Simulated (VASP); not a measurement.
Crystal: As.

```
CELL_PARAMETERS angstrom
3.55436 0.00000 0.00000
-1.77718 3.07817 0.00000
0.00000 0.00000 7.75560
ATOMIC_POSITIONS crystal
As 0.33333 0.66667 0.00000
As 0.66667 0.33333 0.00000
As 0.00000 0.00000 0.50000
As 0.00000 0.00000 0.00000
```

The cell was generated, and may not be a known phase.

```yaml
Program: VASP 6.6.1
Task: relaxation of cell and atoms
Functional: PBE
Potentials_or_basis: VASP PAW PBE potentials, release 64 (As)
Cutoff: 500 eV
k_mesh: 6 × 6 × 2
Occupations: gaussian, width 0.1 eV
Spin: no spin polarisation
```

At the start: pressure 111.8 GPa; volume 21.21 Å³/atom.

**Question.** How do energy, volume and symmetry change on relaxing?

**Answer.** Over 24 steps the energy falls by 4999.1 meV/atom and the volume is 25.36 Å³/atom (+19.5 %); space group P6/mmm (No. 191, to 0.1 Å) before and after.

Step by step:
```tsv
step	energy change (eV)	largest force (eV/Å)	pressure (GPa)	volume (Å³)
1	0.0000	0.0000	111.85	84.85
2	-10.1997	0.0000	-3.82	357.79
3	-11.1973	0.0000	-4.39	324.07
4	-12.2694	0.0000	-5.01	293.22
5	-17.5041	0.0000	-5.34	174.12
6	-17.4923	0.0000	8.64	125.67
7	-18.0612	0.0000	-3.81	156.21
8	-18.2060	0.0000	0.36	139.57
9	-18.2357	0.0000	-1.90	145.78
10	-18.2404	0.0000	-1.36	144.13
11	-18.2379	0.0000	-0.90	142.80
12	-18.3682	0.0000	-1.00	137.83
13	-18.9236	0.0000	-1.12	122.88
14	-19.5651	0.0000	6.14	92.91
15	-19.6396	0.0000	6.07	92.51
16	-19.7455	0.0000	6.35	91.81
17	-19.6642	0.0000	9.70	90.05
18	-19.7778	0.0000	7.30	91.18
19	-19.8856	0.0000	4.90	93.92
20	-19.9932	0.0000	0.56	100.26
21	-19.9955	0.0000	-0.01	101.29
22	-19.9955	0.0000	-0.12	101.49
23	-19.9958	0.0000	-0.09	101.48
24	-19.9963	0.0000	-0.02	101.44
```

Final structure:
```
As
1.0
     5.00122    0.00000    0.00000
    -2.50061    4.33118    0.00000
     0.00000    0.00000    4.68301
As
4
Direct
  0.33333 0.66667 0.00000
  0.66667 0.33333 0.00000
  0.00000 0.00000 0.50000
  0.00000 0.00000 0.00000
```

Caveat: the k points lie up to 0.67 Å⁻¹ apart in the final cell, too coarse for converged energies and pressures of a metal; the volume moved by over 15 % at a fixed basis, so the end points are rough.

Cost: the PBE cell relaxation behind this (4 atoms in its input) took 12 min (wall time) on one MPI rank of Intel Xeon (Emerald Rapids). The command was `mpirun -np 1 vasp_std > vasp.out`. The host was shared with other jobs, which can slow a run.
